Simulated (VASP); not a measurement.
Zr:

```xyz
2
Lattice="3.2320 0.0000 0.0000 -1.6160 2.7990 0.0000 0.0000 0.0000 5.1470" Properties=species:S:1:pos:R:3 pbc="T T T"
Zr    0.0000    1.8660    1.2868
Zr    1.6160    0.9330    3.8603
```

Base run:

| Property | Result |
| --- | --- |
| Program | VASP 6.6.1 |
| Functional | r2SCAN |
| Potentials or basis | VASP PAW PBE potentials, release 64 (Zr_sv) |
| Cutoff | 440 eV |
| k mesh | 12 × 12 × 7 |
| Occupations | fermi-dirac, width 0.05 eV |
| Spin | no spin polarisation |

Its results: band gap on the k mesh zero (bands 12 and 13 overlap by 1.24 eV); pressure 0.9 GPa.

**Question.** The run is repeated on the same cell with these changes: functional from r2SCAN to PBEsol; cutoff from 440 eV to 500 eV; further incar settings from ALGO = Normal; EDIFF = 1e-08; NBANDS = 19 to ALGO = Normal; EDIFF = 1e-06; NBANDS = 19. What comes out?

**Answer.** Band gap on the k mesh zero (bands 12 and 13 overlap by 1.10 eV); pressure -3.2 GPa.

Caveats: the PAW data sets were made with another functional, which shifts forces and pressure a little; the cell stands under tension (at least some runs).

Cost: of two timed runs behind this (inputs of 2 atoms), the shorter needed 72 s of wall time and the longer 2.2 min, on one MPI rank of Intel Xeon (Emerald Rapids) or Intel Xeon 8481C. Of these: PBEsol single point, 72 s. Launch command: `mpirun -np 1 vasp_std > vasp.out`. The hosts were shared, so the times are rough.
